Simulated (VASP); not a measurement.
# Fe (Fd-3m) in VASP: notebook

Fe is run at these levels: PBE; tasks: single point.

All numbers are computed with VASP 6.6.1; they aren't measurements. Logs are shortened: lines on timing, memory, paths and dates and some standing lists are left out, and cuts for length are marked.

## Step 1: The cell of the first run

Symmetry: Fd-3m, No. 227, cubic system. Conventional cell: a = 4.672 Å, b = 4.672 Å, c = 4.672 Å, α = 90.00°, β = 90.00°, γ = 90.00°. Fe (site symmetry -43m) has 4 Fe at 2.02 Å within 2.7 Å.

This isn't the form of Fe at room conditions, which is bcc.

## Step 2: Single point, PBE (12.75 Å³/atom)

The input, INCAR:

```
ALGO     = Normal         # electronic algorithm
EDIFF    = 1E-6           # SCF threshold, eV
ENCUT    = 690            # plane-wave cutoff, eV
GGA      = PE             # functional
GGA_COMPAT= False        
ISIF     = 2              # what is computed and relaxed
ISMEAR   = -1             # smearing method
LASPH    = True           # aspherical terms in the spheres
LCHARG   = False          # write CHGCAR
LREAL    = False          # projectors in reciprocal space
LWAVE    = False          # write WAVECAR
NBANDS   = 23             # bands
NELM     = 120            # most SCF steps
PREC     = Accurate       # precision mode
SIGMA    = 0.1            # smearing width, eV
```

The input, KPOINTS:

```
k-points
0
Gamma
  13 13 13
```

The input, POSCAR:

```
Fe
1.0
    0.0000000000      2.3361040874      2.3361040874
    2.3361040874      0.0000000000      2.3361040874
    2.3361040874      2.3361040874      0.0000000000
Fe
2
Direct
    0.1250000000      0.1250000000      0.1250000000
    0.8750000000      0.8750000000      0.8750000000
```

Potentials or basis: VASP PAW PBE potentials, release 64 (Fe_sv).

Command:

```sh
$ cat potpaw_PBE.64/Fe_sv/POTCAR > POTCAR
$ mpirun -np 1 vasp_std > vasp.out
```

OUTCAR:

```text
EDIFF = 1E-6
   ENCUT = 690
   GGA = PE
   ISIF = 2
   ISMEAR = -1
   LASPH = True
   LREAL = False
   NELM = 120
   PREC = Accurate

 ion  position               nearest neighbor table
   1  0.125  0.125  0.125-   2 2.02   2 2.02   2 2.02   2 2.02
   2  0.875  0.875  0.875-   1 2.02   1 2.02   1 2.02   1 2.02

  LATTYP: Found a face centered cubic cell.
 ALAT       =     4.6722081748

  Lattice vectors:

 A1 = (   0.0000000000,   2.3361040874,   2.3361040874)
 A2 = (   2.3361040874,   0.0000000000,   2.3361040874)
 A3 = (   2.3361040874,   2.3361040874,   0.0000000000)

Analysis of symmetry for initial positions (statically):
=====================================================================
 Subroutine PRICEL returns:
 Original cell was already a primitive cell.

 Routine SETGRP: Setting up the symmetry group for a
 face centered cubic supercell.

 Subroutine GETGRP returns: Found 48 space group operations
 (whereof 12 operations were pure point group operations)
 out of a pool of 48 trial point group operations.

The static configuration has the point symmetry D_3d.
 The point group associated with its full space group is O_h .

Analysis of symmetry for dynamics (positions and initial velocities):
=====================================================================
 Subroutine PRICEL returns:
 Original cell was already a primitive cell.

 Routine SETGRP: Setting up the symmetry group for a
 face centered cubic supercell.

 Subroutine GETGRP returns: Found 48 space group operations
 (whereof 12 operations were pure point group operations)
 out of a pool of 48 trial point group operations.

The dynamic configuration has the point symmetry D_3d.
 The point group associated with its full space group is O_h .

 Subroutine INISYM returns: Found 48 space group operations
 (whereof 12 operations are pure point group operations),
 and found     1 'primitive' translations

----------------------------------------------------------------------------------------

                                     Primitive cell

  volume of cell :      25.4980

  direct lattice vectors                    reciprocal lattice vectors
     0.000000000  2.336104087  2.336104087    -0.214031559  0.214031559  0.214031559
     2.336104087  0.000000000  2.336104087     0.214031559 -0.214031559  0.214031559
     2.336104087  2.336104087  0.000000000     0.214031559  0.214031559 -0.214031559

  length of vectors
     3.303750084  3.303750084  3.303750084     0.370713535  0.370713535  0.370713535

  position of ions in fractional coordinates (direct lattice)
     0.125000000  0.125000000  0.125000000
     0.875000000  0.875000000  0.875000000

  ion indices of the primitive-cell ions
   primitive index   ion index
                 1           1
                 2           2

----------------------------------------------------------------------------------------

 KPOINTS: k-points

Automatic generation of k-mesh.
 Grid dimensions read from file:
 generate k-points for:   13   13   13

 Generating k-lattice:

  Cartesian coordinates                     Fractional coordinates (reciprocal lattice)
    -0.016463966  0.016463966  0.016463966     0.076923077  0.000000000  0.000000000
     0.016463966 -0.016463966  0.016463966     0.000000000  0.076923077  0.000000000
     0.016463966  0.016463966 -0.016463966     0.000000000  0.000000000  0.076923077

  Length of vectors
     0.028516426  0.028516426  0.028516426

  Shift w.r.t. Gamma in fractional coordinates (k-lattice)
     0.000000000  0.000000000  0.000000000

 Subroutine IBZKPT returns following result:
 ===========================================

 Found     84 irreducible k-points:

 Following reciprocal coordinates:
            Coordinates               Weight
  0.000000  0.000000  0.000000      1.000000
  0.076923  0.000000  0.000000      8.000000
  0.153846  0.000000  0.000000      8.000000
  0.230769  0.000000  0.000000      8.000000
  0.307692  0.000000  0.000000      8.000000
  0.384615  0.000000  0.000000      8.000000
[... 16 lines left out ...]
  0.384615  0.153846  0.000000     24.000000
  0.461538  0.153846  0.000000     24.000000
 [... further k-points ...]
   k-points           NKPTS =     84   k-points in BZ     NKDIM =     84   number of bands    NBANDS=     23
   number of dos      NEDOS =    301   number of ions     NIONS =      2
   total plane-waves  NPLWV =  21952
   dimension x,y,z NGX =    28 NGY =   28 NGZ =   28
   dimension x,y,z NGXF=    56 NGYF=   56 NGZF=   56
   ions per type =               2
   NGX,Y,Z   is equivalent  to a cutoff of  14.09, 14.09, 14.09 a.u.
   NGXF,Y,Z  is equivalent  to a cutoff of  28.18, 28.18, 28.18 a.u.
 SYSTEM =  unknown system
   PREC   = accura    normal or accurate (medium, high low for compatibility)
   ISTART =      0    job   : 0-new  1-cont  2-samecut
   ICHARG =      2    charge: 1-file 2-atom 10-const
   ISPIN  =      1    spin polarized calculation?
   LNONCOLLINEAR =      F non collinear calculations
   LSORBIT =      F    spin-orbit coupling
   LASPH  =      T    aspherical Exc in radial PAW
   ENCUT  =  690.0 eV  50.71 Ry    7.12 a.u.   7.08  7.08  7.08*2*pi/ulx,y,z
   NELM   =    120;   NELMIN=  2; NELMDL= -5     # of ELM steps
   EDIFF  = 0.1E-05   stopping-criterion for ELM
   LREAL  =      F    real-space projection
   EDIFFG = 0.1E-04   stopping-criterion for IOM
   NSW    =      0    number of steps for IOM
   IBRION =     -1    ionic relax: 0-MD 1-quasi-New 2-CG
   NFREE  =      0    steps in history (QN), initial steepest desc. (CG)
   ISIF   =      2    stress and relaxation
   ISYM   =      2    0-nonsym 1-usesym 2-fastsym
   POTIM  = 0.5000    time-step for ionic-motion
   TEBEG  =    0.0;   TEEND  =   0.0 temperature during run
   PSTRESS=    0.0 pullay stress
   NELECT =      32.0000    total number of electrons
   NUPDOWN=      -1.0000    fix difference up-down
   EMIN   =  10.00;   EMAX   =-10.00  energy-range for DOS
   EFERMI =   0.00;   METHOD = LEGACY
   ISMEAR =    -1;   SIGMA  =   0.10  broadening in eV -4-tet -1-fermi 0-gaus
   EFERMI_NEDOS =   21; number of points for ismear=-14 and -15
   IALGO  =     38    algorithm
   IMIX   =      4    mixing-type and parameters
     AMIX     =   0.40;   BMIX     =  1.00
     AMIX_MAG =   1.60;   BMIX_MAG =  1.00
  volume/ion in A,a.u.               =      12.75        86.03
  Fermi-wavevector in a.u.,A,eV,Ry     =   1.765859  3.336989 42.426465  3.118257
  Thomas-Fermi vector in A             =   2.833557
   LORBIT       =      0    0 simple, 1 ext, 2 COOP (PROOUT), +10 PAW based schemes
   GGA     = PE    functional components
   LHFCALC =     F    Hartree Fock is set to
   AEXX    =    0.0000 exact exchange contribution
   IVDW    =     0    specifies the selected vdW correction
   LEPSILON=     F    determine dielectric tensor
   LRPA    =     F    only Hartree local field effects (RPA)
 non-spin polarized calculation
  energy-cutoff  :      690.00
  volume of cell :       25.50
 maximum number of plane-waves:      1067
   NGX = 15   NGY = 15   NGZ = 15

 number of electron      32.0000023 magnetization

 Free energy of the ion-electron system (eV)
  ---------------------------------------------------
  ext. energy  EPLUGINS =         0.00000000
  ---------------------------------------------------
  free energy    TOTEN  =       -13.94310034 eV

  energy without entropy =      -13.87179916  energy(sigma->0) =      -13.90744975

 E-fermi :  10.3270     XC(G=0): -12.6906

 val. band max:       10.2912940486   @ k =   0.3846   0.3846   0.0000
 cond. band min:      10.3323326358   @ k =   0.3846   0.0000   0.0000
 fundamental gap:      0.0410385871
 Fermi energy:        10.3270296199

 k-point     1 :       0.0000    0.0000    0.0000
  band No.  band energies     occupation
      1     -77.0217      2.00000
      2     -76.4084      2.00000
      3     -43.2541      2.00000
      4     -43.2541      2.00000
      5     -43.2541      2.00000
      6     -42.4186      2.00000
[... 15 lines left out ...]
     22      25.8019      0.00000
     23      26.1690      0.00000

 k-point     2 :       0.0769    0.0000    0.0000
  band No.  band energies     occupation
      1     -77.0152      2.00000
      2     -76.4151      2.00000
      3     -43.2601      2.00000
      4     -43.2601      2.00000
      5     -43.2533      2.00000
      6     -42.4196      2.00000
[... 15 lines left out ...]
     22      25.0055      0.00000
     23      26.1538      0.00000

 k-point     3 :       0.1538    0.0000    0.0000
  band No.  band energies     occupation
      1     -76.9962      2.00000
      2     -76.4347      2.00000
      3     -43.2769      2.00000
      4     -43.2769      2.00000
      5     -43.2527      2.00000
      6     -42.4227      2.00000
[... 15 lines left out ...]
     22      24.1816      0.00000
     23      25.3790      0.00000

 k-point     4 :       0.2308    0.0000    0.0000
  band No.  band energies     occupation
      1     -76.9669      2.00000
      2     -76.4648      2.00000
      3     -43.2996      2.00000
      4     -43.2996      2.00000
      5     -43.2524      2.00000
      6     -42.4270      2.00000
[... 15 lines left out ...]
     22      23.4812      0.00000
     23      24.6577      0.00000

 k-point     5 :       0.3077    0.0000    0.0000
  band No.  band energies     occupation
      1     -76.9314      2.00000
      2     -76.5013      2.00000
      3     -43.3227      2.00000
      4     -43.3227      2.00000
      5     -43.2527      2.00000
      6     -42.4307      2.00000
[... 434 lines left out ...]
 k-point    22 :       0.3077    0.1538    0.0000
  band No.  band energies     occupation
      1     -76.9329      2.00000
      2     -76.4996      2.00000
      3     -43.3561      2.00000
      4     -43.3497      2.00000
      5     -43.1681      2.00000
      6     -42.5117      2.00000
[... 15 lines left out ...]
     22      22.1002      0.00000
     23      23.4205      0.00000

 k-point    23 :       0.3846    0.1538    0.0000
  band No.  band energies     occupation
      1     -76.8967      2.00000
      2     -76.5366      2.00000
      3     -43.3846      2.00000
      4     -43.3668      2.00000
      5     -43.1532      2.00000
      6     -42.5273      2.00000
[... 15 lines left out ...]
     22      20.9877      0.00000
     23      23.1686      0.00000

 k-point    24 :       0.4615    0.1538    0.0000
  band No.  band energies     occupation
      1     -76.8639      2.00000
      2     -76.5700      2.00000
      3     -43.4077      2.00000
      4     -43.3751      2.00000
      5     -43.1437      2.00000
      6     -42.5366      2.00000
[... 15 lines left out ...]
     22      20.1362      0.00000
     23      23.0751      0.00000

 [... further k-points ...]

------------------------ aborting loop because EDIFF is reached ----------------------------------------

  FORCE on cell =-STRESS in cart. coord.  units (eV):
  Direction    XX          YY          ZZ          XY          YZ          ZX
  --------------------------------------------------------------------------------------
  -------------------------------------------------------------------------------------
  Total        3.9735097      3.9735097      3.9735097      0.0000000     -0.0000000     -0.0000000
  in kB      249.6768587    249.6768587    249.6768587      0.0000000     -0.0000000     -0.0000000
  external PRESSURE =     249.6768587 kB  Pullay stress =       0.0000000 kB

 VOLUME and BASIS-vectors are now :
 -----------------------------------------------------------------------------
  energy-cutoff  :      690.00
  volume of cell :       25.50
      direct lattice vectors                 reciprocal lattice vectors
     0.000000000  2.336104087  2.336104087    -0.214031559  0.214031559  0.214031559
     2.336104087  0.000000000  2.336104087     0.214031559 -0.214031559  0.214031559
     2.336104087  2.336104087  0.000000000     0.214031559  0.214031559 -0.214031559

 POSITION                                       TOTAL-FORCE (eV/Angst)
 -----------------------------------------------------------------------------------
      0.58403      0.58403      0.58403         0.000000      0.000000      0.000000
      4.08818      4.08818      4.08818        -0.000000     -0.000000     -0.000000
 -----------------------------------------------------------------------------------
    total drift:                                0.000000      0.000000     -0.000000

  FREE ENERGIE OF THE ION-ELECTRON SYSTEM (eV)
  ---------------------------------------------------
  free  energy   TOTEN  =       -13.9431003374 eV

  energy  without entropy=      -13.8717991596  energy(sigma->0) =      -13.90744975
```

Wall time 24 s (1 thread of AMD EPYC 9R45 (Zen 5), shared host); peak memory 0.16 GiB.

What came out:

```
Free energy            : -13.9431 eV
Pressure               : 25.0 GPa
Band gap on the k mesh : zero (bands 16 and 17 overlap by 0.92 eV)
```

Levels at points of the mesh, in eV from the Fermi level:
| k point | band 12 | band 13 | band 14 | band 15 | band 16 | band 17 | band 18 | band 19 | band 20 | band 21 |
| --- | --- | --- | --- | --- | --- | --- | --- | --- | --- | --- |
| (0.00, 0.00, 0.00) | -2.82 | -2.82 | -2.82 | -0.46 | -0.46 | -0.46 | 1.50 | 1.50 | 15.47 | 15.47 |

Caveat: the cell stands under pressure; the run has no spin polarisation.

## Step 3: Single point, PBE (14.49 Å³/atom)

This run uses another cell than the first one, of 14.49 Å³/atom.

The input, INCAR:

```
SYSTEM = Fe
PREC     = Accurate       ! precision mode
ENCUT    = 690            ! plane-wave cutoff, eV
EDIFF    = 1E-6           ! SCF threshold, eV
ISMEAR   = -1             ! smearing method
SIGMA    = 0.1            ! smearing width, eV
LREAL    = .FALSE.        ! projectors in reciprocal space
LASPH    = .TRUE.         ! aspherical terms in the spheres
NELM     = 120            ! most SCF steps
ALGO     = Normal         ! electronic algorithm
ISIF     = 2              ! what is computed and relaxed
LWAVE    = .FALSE.        ! write WAVECAR
LCHARG   = .FALSE.        ! write CHGCAR
GGA      = PE             ! functional
NBANDS   = 23             ! bands
GGA_COMPAT= .FALSE.
```

The input, KPOINTS:

```
regular mesh
0
G
  13 13 13
  0 0 0
```

The input, POSCAR:

```
Fe
1.0
    0.0000000000      2.4377993968      2.4377993968
    2.4377993968      0.0000000000      2.4377993968
    2.4377993968      2.4377993968      0.0000000000
Fe
2
Direct
    0.1250000000      0.1250000000      0.1250000000
    0.8750000000      0.8750000000      0.8750000000
```

Potentials or basis: VASP PAW PBE potentials, release 64 (Fe_sv).

Command:

```sh
$ cat potpaw_PBE.64/Fe_sv/POTCAR > POTCAR
$ mpirun -np 1 vasp_std > vasp.out
```

Wall time 68 s (1 thread of Intel Xeon Platinum 8488C (Sapphire Rapids), shared host); peak memory 0.21 GiB.

Results (log left out):

* Free energy: -14.1898 eV
* Pressure: -1.2 GPa
* Band gap on the k mesh: zero (bands 16 and 17 overlap by 0.79 eV)

Levels at points of the mesh, in eV from the Fermi level:
```
           k point  band 14  band 15  band 16  band 17  band 18  band 19
(0.00, 0.00, 0.00)    -2.45    -0.40    -0.40    -0.40     1.24     1.24
```

Caveat: the run has no spin polarisation. Spin polarisation is off, so any magnetic state and its effect on volume and gap are missing.

## Step 4: Single point, PBE

This run uses another cell than the first one, of 14.49 Å³/atom.

The input, INCAR:

```
SYSTEM = Fe
  PREC = Accurate
  ENCUT = 690
  EDIFF = 1E-6
  ISMEAR = -1
  SIGMA = 0.1
  LREAL = .False.
  LASPH = .True.
  NELM = 120
  ALGO = Normal
  ISIF = 2
  LWAVE = .False.
  LCHARG = .False.
  GGA = PE
  NBANDS = 23
  GGA_COMPAT = .False.
```

The input, KPOINTS:

```
regular mesh
0
Gamma
  11 11 11
  0 0 0
```

POSCAR is that of step 3.

Command:

```sh
$ cat potpaw_PBE.64/Fe_sv/POTCAR > POTCAR
$ mpirun -np 1 vasp_std > vasp.out
```

Wall time 26 s (1 thread of AMD EPYC 9R45 (Zen 5), shared host); peak memory 0.16 GiB.

It converged, with:

| Quantity | Value |
| --- | --- |
| Free energy | -14.1897 eV |
| Pressure | -1.2 GPa |
| Band gap on the k mesh | zero (bands 16 and 17 overlap by 0.66 eV) |

Levels at points of the mesh, in eV from the Fermi level:
| k point | band 14 | band 15 | band 16 | band 17 | band 18 | band 19 |
| --- | --- | --- | --- | --- | --- | --- |
| (0.00, 0.00, 0.00) | -2.45 | -0.40 | -0.40 | -0.40 | 1.24 | 1.24 |

Caveat: the run has no spin polarisation. Spin polarisation is off, so any magnetic state and its effect on volume and gap are missing.

## Step 5: The runs side by side

```csv
cell,k mesh,gap on the mesh (eV),pressure (GPa)
"a = 3.304 Å, angles 60.0°, 2 atoms",13 × 13 × 13,none,25.0
"a = 3.448 Å, angles 60.0°, 2 atoms",13 × 13 × 13,none,-1.2
"a = 3.448 Å, angles 60.0°, 2 atoms",11 × 11 × 11,none,-1.2
```

Alike in all rows: task single point; level PBE; potentials or basis VASP PAW PBE potentials, release 64 (Fe_sv); no spin polarisation; cutoff (eV) 690; smearing fermi-dirac 0.1 eV.

Caveats: the run has no spin polarisation; the cell stands under pressure (at least some runs).

Absolute energies hang on the potentials; compare differences alone.

The gap in the log of VASP goes by the Fermi energy; the results here count the filled bands.